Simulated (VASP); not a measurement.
# Ni (Fm-3m) in VASP: single point with PBE

Aim: the single point of Ni with PBE.

All numbers are computed with VASP 6.6.1; they aren't measurements. Logs are shortened: lines on timing, memory, paths and dates and some standing lists are left out, and cuts for length are marked.

## 1. The cell of the first run

Symmetry: Fm-3m, No. 225, cubic system. The conventional cell has a = 3.511 Å, b = 3.511 Å, c = 3.511 Å, α = 90.00°, β = 90.00°, γ = 90.00°. Within 3.3 Å of Ni (site symmetry m-3m) lie 12 Ni at 2.48 Å.

## 2. Single point, PBE

Contents of POSCAR:

```
Ni
1.0
    0.0000000000      1.7554322827      1.7554322827
    1.7554322827      0.0000000000      1.7554322827
    1.7554322827      1.7554322827      0.0000000000
Ni
1
Direct
    0.0000000000      0.0000000000      0.0000000000
```

Contents of INCAR.step1:

```
PREC     = Accurate       # precision mode
ENCUT    = 520            # plane-wave cutoff, eV
EDIFF    = 1E-6           # SCF threshold, eV
ISMEAR   = 0              # smearing method
SIGMA    = 0.05           # smearing width, eV
LREAL    = F              # projectors in reciprocal space
LASPH    = T              # aspherical terms in the spheres
NELM     = 120            # most SCF steps
ALGO     = Normal         # electronic algorithm
ISIF     = 2              # what is computed and relaxed
LWAVE    = F              # write WAVECAR
LCHARG   = T              # write CHGCAR
LMAXMIX  = 4              # l up to which the mixer works
GGA      = PE             # functional
NBANDS   = 11             # bands
GGA_COMPAT= F            
NEDOS    = 2001           # points of the DOS
LORBIT   = 11             # projections on sites
```

Contents of KPOINTS.step1:

```
regular mesh
0
Gamma
  22 22 22
```

Contents of INCAR.step2:

```
PREC     = Accurate       # precision mode
ENCUT    = 520            # plane-wave cutoff, eV
EDIFF    = 1E-6           # SCF threshold, eV
ISMEAR   = -5             # smearing method
SIGMA    = 0.05           # smearing width, eV
LREAL    = F              # projectors in reciprocal space
LASPH    = T              # aspherical terms in the spheres
NELM     = 120            # most SCF steps
ALGO     = Normal         # electronic algorithm
ISIF     = 2              # what is computed and relaxed
LWAVE    = F              # write WAVECAR
LCHARG   = F              # write CHGCAR
LMAXMIX  = 4              # l up to which the mixer works
GGA      = PE             # functional
LORBIT   = 10             # projections on sites
NBANDS   = 11             # bands
NEDOS    = 2001           # points of the DOS
ICHARG   = 11             # starting density
GGA_COMPAT= F
```

Contents of KPOINTS.step2:

```
regular mesh
0
Gamma
  33 33 33
```

Potentials or basis: VASP PAW PBE potentials, release 64 (Ni).

Started as:

```
$ cat potpaw_PBE.64/Ni/POTCAR > POTCAR
$ cp INCAR.step1 INCAR
$ cp KPOINTS.step1 KPOINTS
$ mpirun -np 1 vasp_std > vasp.out
$ cp INCAR.step2 INCAR
$ cp KPOINTS.step2 KPOINTS
$ mpirun -np 1 vasp_std > vasp.out
```

OUTCAR:

```text
PREC = Accurate
   ENCUT = 520
   EDIFF = 1E-6
   ISMEAR = -5
   LREAL = F
   LASPH = T
   NELM = 120
   ISIF = 2
   GGA = PE
   LORBIT = 10
   ICHARG = 11

 ion  position               nearest neighbor table
   1  0.000  0.000  0.000-

  LATTYP: Found a face centered cubic cell.
 ALAT       =     3.5108645654

  Lattice vectors:

 A1 = (   0.0000000000,   1.7554322827,   1.7554322827)
 A2 = (   1.7554322827,   0.0000000000,   1.7554322827)
 A3 = (   1.7554322827,   1.7554322827,   0.0000000000)

Analysis of symmetry for initial positions (statically):
=====================================================================
 Subroutine PRICEL returns:
 Original cell was already a primitive cell.

 Routine SETGRP: Setting up the symmetry group for a
 face centered cubic supercell.

 Subroutine GETGRP returns: Found 48 space group operations
 (whereof 48 operations were pure point group operations)
 out of a pool of 48 trial point group operations.

The static configuration has the point symmetry O_h .

Analysis of symmetry for dynamics (positions and initial velocities):
=====================================================================
 Subroutine PRICEL returns:
 Original cell was already a primitive cell.

 Routine SETGRP: Setting up the symmetry group for a
 face centered cubic supercell.

 Subroutine GETGRP returns: Found 48 space group operations
 (whereof 48 operations were pure point group operations)
 out of a pool of 48 trial point group operations.

The dynamic configuration has the point symmetry O_h .

 Subroutine INISYM returns: Found 48 space group operations
 (whereof 48 operations are pure point group operations),
 and found     1 'primitive' translations

----------------------------------------------------------------------------------------

                                     Primitive cell

  volume of cell :      10.8189

  direct lattice vectors                    reciprocal lattice vectors
     0.000000000  1.755432283  1.755432283    -0.284830127  0.284830127  0.284830127
     1.755432283  0.000000000  1.755432283     0.284830127 -0.284830127  0.284830127
     1.755432283  1.755432283  0.000000000     0.284830127  0.284830127 -0.284830127

  length of vectors
     2.482556142  2.482556142  2.482556142     0.493340251  0.493340251  0.493340251

[... 87 lines left out ...]
   ISYM   =      2    0-nonsym 1-usesym 2-fastsym
   POTIM  = 0.5000    time-step for ionic-motion
   TEBEG  =    0.0;   TEEND  =   0.0 temperature during run
   PSTRESS=    0.0 pullay stress
   NELECT =      10.0000    total number of electrons
   NUPDOWN=      -1.0000    fix difference up-down
   EMIN   =  10.00;   EMAX   =-10.00  energy-range for DOS
   EFERMI =   0.00;   METHOD = LEGACY
   ISMEAR =    -5;   SIGMA  =   0.05  broadening in eV -4-tet -1-fermi 0-gaus
   EFERMI_NEDOS =   21; number of points for ismear=-14 and -15
   IALGO  =     38    algorithm
   IMIX   =      4    mixing-type and parameters
     AMIX     =   0.40;   BMIX     =  1.00
     AMIX_MAG =   1.60;   BMIX_MAG =  1.00
  volume/ion in A,a.u.               =      10.82        73.01
  Fermi-wavevector in a.u.,A,eV,Ry     =   1.594706  3.013558 34.600822  2.543089
  Thomas-Fermi vector in A             =   2.692739
   LORBIT       =     10    0 simple, 1 ext, 2 COOP (PROOUT), +10 PAW based schemes
   GGA     = PE    functional components
   LHFCALC =     F    Hartree Fock is set to
   AEXX    =    0.0000 exact exchange contribution
   IVDW    =     0    specifies the selected vdW correction
   LEPSILON=     F    determine dielectric tensor
   LRPA    =     F    only Hartree local field effects (RPA)
 non-spin polarized calculation
 Fermi weights with tetrahedron method with Bloechl corrections
  energy-cutoff  :      520.00
  volume of cell :       10.82
 maximum number of plane-waves:       303

 number of electron      10.0000012 magnetization

 Free energy of the ion-electron system (eV)
  ---------------------------------------------------
  ext. energy  EPLUGINS =         0.00000000
  ---------------------------------------------------
  free energy    TOTEN  =        -5.41190638 eV

  energy without entropy =       -5.41190638  energy(sigma->0) =       -5.41190638

 E-fermi :   9.2455     XC(G=0): -13.2875

 val. band max:        9.2582830702   @ k =   0.4848   0.4545   0.0303
 cond. band min:       9.2167191235   @ k =   0.4545   0.0000   0.0000
 fundamental gap:     -0.0415639467
 Fermi energy:         9.2454781710

 k-point     1 :       0.0000    0.0000    0.0000
  band No.  band energies     occupation
      1       0.3890      2.00000
      2       7.3990      2.00000
      3       7.3990      2.00000
      4       7.3990      2.00000
      5       8.5057      2.00000
      6       8.5057      2.00000
      7      33.1454      0.00000
      8      37.1233      0.00000
      9      37.1233      0.00000
     10      37.1233      0.00000
     11      40.1432      0.00000
[... 309 lines left out ...]
 k-point    24 :       0.2121    0.0303    0.0000
  band No.  band energies     occupation
      1       1.9485      2.00000
      2       7.0618      2.00000
      3       7.6163      2.00000
      4       7.6211      2.00000
      5       8.4285      2.00000
      6       8.5680      2.00000
      7      26.4484      0.00000
      8      33.3950      0.00000
      9      34.3820      0.00000
     10      36.6946      0.00000
     11      39.8566      0.00000

 [... further k-points ...]

------------------------ aborting loop because EDIFF is reached ----------------------------------------

  FORCE on cell =-STRESS in cart. coord.  units (eV):
  Direction    XX          YY          ZZ          XY          YZ          ZX
  --------------------------------------------------------------------------------------
  -------------------------------------------------------------------------------------
  Total        0.1638872      0.1638872      0.1638872     -0.0000000     -0.0000000     -0.0000000
  in kB       24.2701972     24.2701972     24.2701972     -0.0000000     -0.0000000     -0.0000000
  external PRESSURE =      24.2701972 kB  Pullay stress =       0.0000000 kB

 VOLUME and BASIS-vectors are now :
 -----------------------------------------------------------------------------
  energy-cutoff  :      520.00
  volume of cell :       10.82
      direct lattice vectors                 reciprocal lattice vectors
     0.000000000  1.755432283  1.755432283    -0.284830127  0.284830127  0.284830127
     1.755432283  0.000000000  1.755432283     0.284830127 -0.284830127  0.284830127
     1.755432283  1.755432283  0.000000000     0.284830127  0.284830127 -0.284830127

 POSITION                                       TOTAL-FORCE (eV/Angst)
 -----------------------------------------------------------------------------------
      0.00000      0.00000      0.00000        -0.000000     -0.000000      0.000000
 -----------------------------------------------------------------------------------
    total drift:                                0.000000     -0.000000      0.000000

  FREE ENERGIE OF THE ION-ELECTRON SYSTEM (eV)
  ---------------------------------------------------
  free  energy   TOTEN  =        -5.4119063795 eV

  energy  without entropy=       -5.4119063795  energy(sigma->0) =       -5.41190638

 total charge

# of ion       s       p       d       tot
------------------------------------------
    1        0.496   0.497   8.330   9.322
```

OUTCAR.step1:

```text
PREC = Accurate
   ENCUT = 520
   EDIFF = 1E-6
   ISMEAR = 0
   LREAL = F
   LASPH = T
   NELM = 120
[... 554 lines left out ...]
      0.00000      0.00000      0.00000         0.000000      0.000000      0.000000
 -----------------------------------------------------------------------------------
    total drift:                               -0.000000     -0.000000      0.000000

  FREE ENERGIE OF THE ION-ELECTRON SYSTEM (eV)
  ---------------------------------------------------
  free  energy   TOTEN  =        -5.4137746183 eV

  energy  without entropy=       -5.4077524614  energy(sigma->0) =       -5.41076354

 total charge

# of ion       s       p       d       tot
------------------------------------------
    1        0.497   0.498   8.327   9.322
```

Wall time 1.9 min (1 thread of Intel Xeon 8481C, shared host); peak memory 0.22 GiB.

Results:

```
Valence electrons inside the program's atomic spheres : Ni 9.32
```

Caveat: the run has no spin polarisation. Spin polarisation is off, so any magnetic state and its effect on volume and gap are missing.
